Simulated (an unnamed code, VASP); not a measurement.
# Two plane-wave programs on Si15Ge

File INCAR:

```
PREC = Accurate ; ENCUT = 600
EDIFF = 1E-6 ; ISMEAR = 0
SIGMA = 0.02 ; LREAL = Auto
LASPH = T ; NELM = 80
ALGO = Normal ; ISIF = 3
LWAVE = F ; LCHARG = F
GGA = PS ; IBRION = 2
NSW = 100 ; EDIFFG = -0.005
```

File KPOINTS:

```
regular mesh
0
Gamma
  6 6 6
```

POSCAR

```
Si15Ge
1.0
    0.0000000000      5.4415387500      5.4415387500
    5.4415387500      0.0000000000      5.4415387500
    5.4415387500      5.4415387500      0.0000000000
Ge Si
1 15
Direct
    0.3750000000      0.3750000000      0.3750000000
    0.3750000000      0.3750000000      0.8750000000
    0.3750000000      0.8750000000      0.3750000000
    0.3750000000      0.8750000000      0.8750000000
    0.8750000000      0.3750000000      0.3750000000
    0.8750000000      0.3750000000      0.8750000000
    0.8750000000      0.8750000000      0.3750000000
    0.8750000000      0.8750000000      0.8750000000
    0.2500000000      0.2500000000      0.2500000000
    0.2500000000      0.2500000000      0.7500000000
    0.2500000000      0.7500000000      0.2500000000
    0.2500000000      0.7500000000      0.7500000000
    0.7500000000      0.2500000000      0.2500000000
    0.7500000000      0.2500000000      0.7500000000
    0.7500000000      0.7500000000      0.2500000000
    0.7500000000      0.7500000000      0.7500000000
```

Input for the unnamed code:

```yaml
crystal:
  lattice:
    - [0.0, 5.44153875, 5.44153875]
    - [5.44153875, 0.0, 5.44153875]
    - [5.44153875, 5.44153875, 0.0]
  atoms:
    - { symbol: Ge, position: [0.375, 0.375, 0.375] }
    - { symbol: Si, position: [0.375, 0.375, 0.875] }
    - { symbol: Si, position: [0.375, 0.875, 0.375] }
    - { symbol: Si, position: [0.375, 0.875, 0.875] }
    - { symbol: Si, position: [0.875, 0.375, 0.375] }
    - { symbol: Si, position: [0.875, 0.375, 0.875] }
    - { symbol: Si, position: [0.875, 0.875, 0.375] }
    - { symbol: Si, position: [0.875, 0.875, 0.875] }
    - { symbol: Si, position: [0.25, 0.25, 0.25] }
    - { symbol: Si, position: [0.25, 0.25, 0.75] }
    - { symbol: Si, position: [0.25, 0.75, 0.25] }
    - { symbol: Si, position: [0.25, 0.75, 0.75] }
    - { symbol: Si, position: [0.75, 0.25, 0.25] }
    - { symbol: Si, position: [0.75, 0.25, 0.75] }
    - { symbol: Si, position: [0.75, 0.75, 0.25] }
    - { symbol: Si, position: [0.75, 0.75, 0.75] }
basis:
  ecutwfc: 420
kpoints:
  mp_grid: { grid: [6, 6, 6] }
hamiltonian:
  xc: pbesol
scf:
  occupations: { method: gaussian, width: 0.02 }
output:
  forces: true
  stress: true
  eigenvalues: true
  write_density: true
  write_potential: true
  elf: true
  volumetric_format: npy
relax:
  adjacent_minimum: "off"
  f_tol: 0.005
  max_steps: 80
  cell: { stress_tol: 0.05 }
```

Alike in both runs: task relaxation of cell and atoms; functional PBEsol; k mesh 6 × 6 × 6; occupations gaussian, width 0.02 eV; no spin polarisation.

```csv
,VASP,unnamed code
version,VASP 6.6.1,unnamed code
potentials or method,"VASP PAW PBE potentials, release 64 (Ge_d, Si)","scalar-relativistic, plane waves, PAW"
plane-wave cutoff (eV),600,420
valence electrons in the cell,74,74
```

|  | VASP | unnamed code | unnamed code less VASP |
| --- | --- | --- | --- |
| gap on the k mesh at the Fermi level, each at its own relaxed structure (eV) | 0.41 | 0.41 | +0.003 |
| relaxed volume (Å³/atom) | 20.20 | 20.19 | -0.010 |
| relaxed length of the cell vector where the two differ most in proportion (Å) | 7.704 | 7.702 | -0.0013 |

VASP's potentials were made for PBE, not for PBEsol.

Run times:

|  | unnamed code | VASP |
| --- | --- | --- |
| wall time | 62 s | not given |
| run on | 4 threads | 1 core |
| processor | Arm Neoverse N1 | AMD EPYC 9R45 (Zen 5) |
| launch command | `dft run input.yaml --threads 4 --pin off --max-ram 10240MiB --backend cpu --events-out ev --progress --plain --runs-dir out` | `mpirun -np 1 vasp_std > vasp.out` |

Each time is that of a single run on a shared host, so it is rough. The unnamed code's time covers its whole relaxation, of 4 steps. The unnamed code was a development build.
